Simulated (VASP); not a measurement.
# K (a cell with a defect) in VASP: single point with PBE

Aim: the single point of K (a cell with a defect) with PBE.

Everything below comes from runs of VASP 6.6.1. Logs are shortened: lines on timing, memory, paths and dates and some standing lists are left out, and cuts for length are marked.

### Step 1. The cell of the first run

The cell holds a defect, 17 atoms: a = 10.460 Å, b = 10.460 Å, c = 10.460 Å, α = 90.00°, β = 90.00°, γ = 90.00°.

### Step 2. Single point, PBE

INCAR reads:

```
SYSTEM = K
ALGO = Normal
EDIFF = 1E-6
ENCUT = 400
GGA = PE
GGA_COMPAT = .FALSE.
ISIF = 2
ISMEAR = -1
LASPH = .TRUE.
LCHARG = .TRUE.
LELF = .TRUE.
LREAL = .FALSE.
LVHAR = .TRUE.
LWAVE = .FALSE.
NBANDS = 90
NELECT = 146.0
NELM = 120
PREC = Accurate
SIGMA = 0.05
```

KPOINTS reads:

```
k-points
0
G
  1 1 1
  0 0 0
```

POSCAR reads:

```
K
1.0
   10.4600000000      0.0000000000      0.0000000000
    0.0000000000     10.4600000000      0.0000000000
    0.0000000000      0.0000000000     10.4600000000
K
17
Direct
   -0.0114913958      0.1289770554     -0.1137954111
    0.5581739962      0.0859082218     -0.0112619503
   -0.1572848948      0.3666156788      0.0533173996
    0.2626003824     -0.1319885277      0.6363288719
    0.2417782027      0.2926481836      0.2537571702
    0.6011854685      0.3949139579      0.3070172084
    0.5558413002      0.0012045889      0.3315487572
    0.9393307839      0.1979541109      0.4434034417
    0.0852963671      0.5627151052      0.3046367113
    0.2321223709      0.9045984704      0.0687380497
    0.3136042065      0.2716347992      0.6868738050
    0.4666156788      0.6206978967      0.4901434034
    0.7993785851      0.7539674952      0.1605066922
    0.6678393881      0.2871223709      0.6232122371
    0.0255831740      0.5038623327      0.7190630975
    0.5205736138      0.6319789675      0.9297323136
    0.7688432122      0.8700191205      0.6133078394
```

Potentials or basis: VASP PAW PBE potentials, release 64 (K_sv).

Launch:

```
> cat potpaw_PBE.64/K_sv/POTCAR > POTCAR
> mpirun -np 1 vasp_gam > vasp.out
```

OUTCAR:

```text
SYSTEM = K
   EDIFF = 1E-6
   ENCUT = 400
   GGA = PE
   ISIF = 2
   ISMEAR = -1
   LASPH = .TRUE.
   LREAL = .FALSE.
   NELECT = 146.0
   NELM = 120
   PREC = Accurate

 ion  position               nearest neighbor table
   1  0.989  0.129  0.886-   3 3.40
   2  0.558  0.086  0.989-   7 3.69
   3  0.843  0.367  0.053-   1 3.40   6 3.68
   4  0.263  0.868  0.636-  12 3.69
   5  0.242  0.293  0.254-   9 3.31
   6  0.601  0.395  0.307-  12 3.35  14 3.56   3 3.68
   7  0.556  0.001  0.332-   2 3.69
   8  0.939  0.198  0.443-  14 3.53
   9  0.085  0.563  0.305-   5 3.31
  10  0.232  0.905  0.069-
  11  0.314  0.272  0.687-  14 3.77
  12  0.467  0.621  0.490-   6 3.35   4 3.69
  13  0.799  0.754  0.161-
  14  0.668  0.287  0.623-   8 3.53   6 3.56  11 3.77
  15  0.026  0.504  0.719-
  16  0.521  0.632  0.930-
  17  0.769  0.870  0.613-

  LATTYP: Found a simple cubic cell.
 ALAT       =    10.4600000000

  Lattice vectors:

 A1 = (  10.4600000000,   0.0000000000,   0.0000000000)
 A2 = (   0.0000000000,  10.4600000000,   0.0000000000)
 A3 = (   0.0000000000,   0.0000000000,  10.4600000000)

Analysis of symmetry for initial positions (statically):
=====================================================================
 Subroutine PRICEL returns:
 Original cell was already a primitive cell.

 Routine SETGRP: Setting up the symmetry group for a
 simple cubic supercell.

 Subroutine GETGRP returns: Found  1 space group operations
 (whereof  1 operations were pure point group operations)
 out of a pool of 48 trial point group operations.

The static configuration has the point symmetry C_1 .

Analysis of symmetry for dynamics (positions and initial velocities):
=====================================================================
 Subroutine PRICEL returns:
 Original cell was already a primitive cell.

 Routine SETGRP: Setting up the symmetry group for a
 simple cubic supercell.

 Subroutine GETGRP returns: Found  1 space group operations
 (whereof  1 operations were pure point group operations)
 out of a pool of 48 trial point group operations.

The dynamic configuration has the point symmetry C_1 .

 Subroutine INISYM returns: Found  1 space group operations
 (whereof  1 operations are pure point group operations),
 and found     1 'primitive' translations

----------------------------------------------------------------------------------------

                                     Primitive cell

  volume of cell :    1144.4453

  direct lattice vectors                    reciprocal lattice vectors
    10.460000000  0.000000000  0.000000000     0.095602294  0.000000000  0.000000000
     0.000000000 10.460000000  0.000000000     0.000000000  0.095602294  0.000000000
     0.000000000  0.000000000 10.460000000     0.000000000  0.000000000  0.095602294

  length of vectors
    10.460000000 10.460000000 10.460000000     0.095602294  0.095602294  0.095602294

  position of ions in fractional coordinates (direct lattice)
     0.988508604  0.128977055  0.886204589
     0.558173996  0.085908222  0.988738050
     0.842715105  0.366615679  0.053317400
     0.262600382  0.868011472  0.636328872
     0.241778203  0.292648184  0.253757170
     0.601185468  0.394913958  0.307017208
     0.555841300  0.001204589  0.331548757
     0.939330784  0.197954111  0.443403442
     0.085296367  0.562715105  0.304636711
     0.232122371  0.904598470  0.068738050
     0.313604207  0.271634799  0.686873805
     0.466615679  0.620697897  0.490143403
     0.799378585  0.753967495  0.160506692
     0.667839388  0.287122371  0.623212237
     0.025583174  0.503862333  0.719063097
     0.520573614  0.631978967  0.929732314
     0.768843212  0.870019120  0.613307839

  ion indices of the primitive-cell ions
   primitive index   ion index
                 1           1
                 2           2
                 3           3
                 4           4
                 5           5
                 6           6
                 7           7
                 8           8
                 9           9
                10          10
                11          11
                12          12
                13          13
                14          14
                15          15
                16          16
                17          17

----------------------------------------------------------------------------------------

 KPOINTS: k-points

Automatic generation of k-mesh.
 Grid dimensions read from file:
 generate k-points for:    1    1    1

 Generating k-lattice:

  Cartesian coordinates                     Fractional coordinates (reciprocal lattice)
     0.095602294  0.000000000  0.000000000     1.000000000  0.000000000  0.000000000
     0.000000000  0.095602294  0.000000000     0.000000000  1.000000000  0.000000000
     0.000000000  0.000000000  0.095602294     0.000000000  0.000000000  1.000000000

  Length of vectors
     0.095602294  0.095602294  0.095602294

  Shift w.r.t. Gamma in fractional coordinates (k-lattice)
     0.000000000  0.000000000  0.000000000

 Subroutine IBZKPT returns following result:
 ===========================================

 Found      1 irreducible k-points:

 Following reciprocal coordinates:
            Coordinates               Weight
  0.000000  0.000000  0.000000      1.000000
   k-points           NKPTS =      1   k-points in BZ     NKDIM =      1   number of bands    NBANDS=     90
   number of dos      NEDOS =    301   number of ions     NIONS =     17
   total plane-waves  NPLWV = 343000
   dimension x,y,z NGX =    70 NGY =   70 NGZ =   70
   dimension x,y,z NGXF=   140 NGYF=  140 NGZF=  140
   ions per type =              17
   NGX,Y,Z   is equivalent  to a cutoff of  11.13, 11.13, 11.13 a.u.
   NGXF,Y,Z  is equivalent  to a cutoff of  22.25, 22.25, 22.25 a.u.
 SYSTEM =  K
   PREC   = accura    normal or accurate (medium, high low for compatibility)
   ISTART =      0    job   : 0-new  1-cont  2-samecut
   ICHARG =      2    charge: 1-file 2-atom 10-const
   ISPIN  =      1    spin polarized calculation?
   LNONCOLLINEAR =      F non collinear calculations
   LSORBIT =      F    spin-orbit coupling
   LASPH  =      T    aspherical Exc in radial PAW
   ENCUT  =  400.0 eV  29.40 Ry    5.42 a.u.  17.06 17.06 17.06*2*pi/ulx,y,z
   NELM   =    120;   NELMIN=  2; NELMDL= -5     # of ELM steps
   EDIFF  = 0.1E-05   stopping-criterion for ELM
   LREAL  =      F    real-space projection
   EDIFFG = 0.1E-04   stopping-criterion for IOM
   NSW    =      0    number of steps for IOM
   IBRION =     -1    ionic relax: 0-MD 1-quasi-New 2-CG
   NFREE  =      0    steps in history (QN), initial steepest desc. (CG)
   ISIF   =      2    stress and relaxation
   ISYM   =      2    0-nonsym 1-usesym 2-fastsym
   POTIM  = 0.5000    time-step for ionic-motion
   TEBEG  =    0.0;   TEEND  =   0.0 temperature during run
   PSTRESS=    0.0 pullay stress
   NELECT =     146.0000    total number of electrons
   NUPDOWN=      -1.0000    fix difference up-down
   EMIN   =  10.00;   EMAX   =-10.00  energy-range for DOS
   EFERMI =   0.00;   METHOD = LEGACY
   ISMEAR =    -1;   SIGMA  =   0.05  broadening in eV -4-tet -1-fermi 0-gaus
   EFERMI_NEDOS =   21; number of points for ismear=-14 and -15
   IALGO  =     38    algorithm
   IMIX   =      4    mixing-type and parameters
     AMIX     =   0.40;   BMIX     =  1.00
     AMIX_MAG =   1.60;   BMIX_MAG =  1.00
  volume/ion in A,a.u.               =      67.32       454.30
  Fermi-wavevector in a.u.,A,eV,Ry     =   0.824127  1.557374  9.240875  0.679185
  Thomas-Fermi vector in A             =   1.935757
   LORBIT       =      0    0 simple, 1 ext, 2 COOP (PROOUT), +10 PAW based schemes
   GGA     = PE    functional components
   LHFCALC =     F    Hartree Fock is set to
   AEXX    =    0.0000 exact exchange contribution
   IVDW    =     0    specifies the selected vdW correction
   LEPSILON=     F    determine dielectric tensor
   LRPA    =     F    only Hartree local field effects (RPA)
 non-spin polarized calculation
  energy-cutoff  :      400.00
  volume of cell :     1144.45
 maximum number of plane-waves:     10360
 NGX is ok and might be reduce to    70
   NGX = 35   NGY = 35   NGZ = 35

 number of electron     146.0000004 magnetization

 Free energy of the ion-electron system (eV)
  ---------------------------------------------------
  ext. energy  EPLUGINS =         0.00000000
  ---------------------------------------------------
  free energy    TOTEN  =       -14.61641645 eV

  energy without entropy =      -14.37190383  energy(sigma->0) =      -14.49416014

 E-fermi :  -0.0539     XC(G=0):  -5.2722

 val. band max:       -0.0971235173   @ k =   0.0000   0.0000   0.0000
 cond. band min:      -0.0424250780   @ k =   0.0000   0.0000   0.0000
 fundamental gap:      0.0546984393
 Fermi energy:        -0.0538566783

 k-point     1 :       0.0000    0.0000    0.0000
  band No.  band energies     occupation
      1     -32.1156      2.00000
      2     -32.0638      2.00000
      3     -32.0341      2.00000
      4     -32.0222      2.00000
      5     -32.0076      2.00000
      6     -31.9984      2.00000
      7     -31.9593      2.00000
      8     -31.9355      2.00000
      9     -31.9257      2.00000
     10     -31.9211      2.00000
     11     -31.9029      2.00000
     12     -31.8931      2.00000
     13     -31.8621      2.00000
     14     -31.8536      2.00000
     15     -31.8385      2.00000
     16     -31.8301      2.00000
     17     -31.8145      2.00000
     18     -15.8147      2.00000
     19     -15.7348      2.00000
     20     -15.6654      2.00000
     21     -15.6419      2.00000
     22     -15.6063      2.00000
     23     -15.5872      2.00000
     24     -15.5764      2.00000
     25     -15.5672      2.00000
     26     -15.5522      2.00000
     27     -15.5316      2.00000
     28     -15.5287      2.00000
     29     -15.5082      2.00000
     30     -15.4942      2.00000
     31     -15.4864      2.00000
     32     -15.4802      2.00000
     33     -15.4775      2.00000
     34     -15.4744      2.00000
     35     -15.4586      2.00000
     36     -15.4518      2.00000
     37     -15.4442      2.00000
     38     -15.4429      2.00000
     39     -15.4287      2.00000
     40     -15.4236      2.00000
     41     -15.4216      2.00000
     42     -15.4166      2.00000
     43     -15.4144      2.00000
     44     -15.4079      2.00000
     45     -15.4059      2.00000
     46     -15.4015      2.00000
     47     -15.4000      2.00000
     48     -15.3966      2.00000
     49     -15.3912      2.00000
     50     -15.3697      2.00000
     51     -15.3640      2.00000
     52     -15.3611      2.00000
     53     -15.3584      2.00000
     54     -15.3454      2.00000
     55     -15.3437      2.00000
     56     -15.3358      2.00000
     57     -15.3273      2.00000
     58     -15.3194      2.00000
     59     -15.3153      2.00000
     60     -15.3080      2.00000
     61     -15.3037      2.00000
     62     -15.2998      2.00000
     63     -15.2966      2.00000
     64     -15.2868      2.00000
     65     -15.2776      2.00000
     66     -15.2713      2.00000
     67     -15.2669      2.00000
     68     -15.2405      2.00000
     69      -1.6279      2.00000
     70      -0.2203      1.93078
     71      -0.1797      1.85076
     72      -0.1446      1.72011
     73      -0.0971      1.40755
     74      -0.0424      0.88618
     75       0.0547      0.20462
     76       1.0014      0.00000
     77       1.0278      0.00000
     78       1.0671      0.00000
     79       1.1020      0.00000
     80       1.1374      0.00000
     81       1.1580      0.00000
     82       1.1798      0.00000
     83       1.2229      0.00000
     84       1.2602      0.00000
     85       1.3068      0.00000
 [bands above 85 left out]

------------------------ aborting loop because EDIFF is reached ----------------------------------------

  FORCE on cell =-STRESS in cart. coord.  units (eV):
  Direction    XX          YY          ZZ          XY          YZ          ZX
  --------------------------------------------------------------------------------------
  -------------------------------------------------------------------------------------
  Total       -8.6674739     -8.8505789    -10.2191758     -2.5086032      0.6864444     -1.3727810
  in kB      -12.1341141    -12.3904536    -14.3064341     -3.5119433      0.9609945     -1.9218381
  external PRESSURE =     -12.9436673 kB  Pullay stress =       0.0000000 kB

 VOLUME and BASIS-vectors are now :
 -----------------------------------------------------------------------------
  energy-cutoff  :      400.00
  volume of cell :     1144.45
      direct lattice vectors                 reciprocal lattice vectors
    10.460000000  0.000000000  0.000000000     0.095602294  0.000000000  0.000000000
     0.000000000 10.460000000  0.000000000     0.000000000  0.095602294  0.000000000
     0.000000000  0.000000000 10.460000000     0.000000000  0.000000000  0.095602294

 POSITION                                       TOTAL-FORCE (eV/Angst)
 -----------------------------------------------------------------------------------
     10.33980      1.34910      9.26970         0.077530     -0.346479     -0.178307
      5.83850      0.89860     10.34220         0.077192     -0.028382     -0.324644
      8.81480      3.83480      0.55770         0.023942      0.162366      0.048587
      2.74680      9.07940      6.65600        -0.119478      0.167282      0.088663
      2.52900      3.06110      2.65430         0.241968     -0.368005     -0.232497
      6.28840      4.13080      3.21140         0.094359      0.004167     -0.370756
      5.81410      0.01260      3.46800        -0.190324     -0.050512      0.154598
      9.82540      2.07060      4.63800         0.237157     -0.161887     -0.136253
      0.89220      5.88600      3.18650        -0.080231      0.425436      0.154461
      2.42800      9.46210      0.71900        -0.070236     -0.204691      0.084503
      3.28030      2.84130      7.18470        -0.101942     -0.068400     -0.018472
      4.88080      6.49250      5.12690        -0.120833      0.196798      0.071621
      8.36150      7.88650      1.67890         0.041927      0.160797     -0.083381
      6.98560      3.00330      6.51880         0.033341     -0.002496      0.477360
      0.26760      5.27040      7.52140        -0.029472      0.246389      0.029692
      5.44520      6.61050      9.72500        -0.147999      0.008138     -0.035529
      8.04210      9.10040      6.41520         0.033100     -0.140522      0.270355
 -----------------------------------------------------------------------------------
    total drift:                               -0.000337     -0.000068      0.000278

  FREE ENERGIE OF THE ION-ELECTRON SYSTEM (eV)
  ---------------------------------------------------
  free  energy   TOTEN  =       -14.6164164509 eV

  energy  without entropy=      -14.3719038280  energy(sigma->0) =      -14.49416014
```

Wall time 2.9 min (1 thread of Intel Xeon 8481C, shared host); peak memory 0.64 GiB.

Results:

- Free energy: -14.6164 eV
- Largest force: 0.498 eV/Å

Forces in eV/Å, atoms in the order of the input:
```
K    0.078 -0.346 -0.178
K    0.077 -0.028 -0.325
K    0.024  0.162  0.049
K   -0.119  0.167  0.089
K    0.242 -0.368 -0.232
K    0.094  0.004 -0.371
K   -0.190 -0.051  0.155
K    0.237 -0.162 -0.136
K   -0.080  0.425  0.154
K   -0.070 -0.205  0.085
K   -0.102 -0.068 -0.018
K   -0.121  0.197  0.072
K    0.042  0.161 -0.083
K    0.033 -0.002  0.477
K   -0.029  0.246  0.030
K   -0.148  0.008 -0.036
K    0.033 -0.141  0.270
```

Levels at points of the mesh, in eV from the Fermi level:
| k point | band 70 | band 71 | band 72 | band 73 | band 74 | band 75 | band 76 | band 77 |
| --- | --- | --- | --- | --- | --- | --- | --- | --- |
| (0.00, 0.00, 0.00) | -0.17 | -0.13 | -0.09 | -0.04 | 0.01 | 0.11 | 1.06 | 1.08 |

Caveat: the k points lie up to 0.60 Å⁻¹ apart; the cell carries a net charge on a neutralising background, which shifts energy and pressure; the cell is charged against a uniform background, so pressure and absolute levels hang on convention.
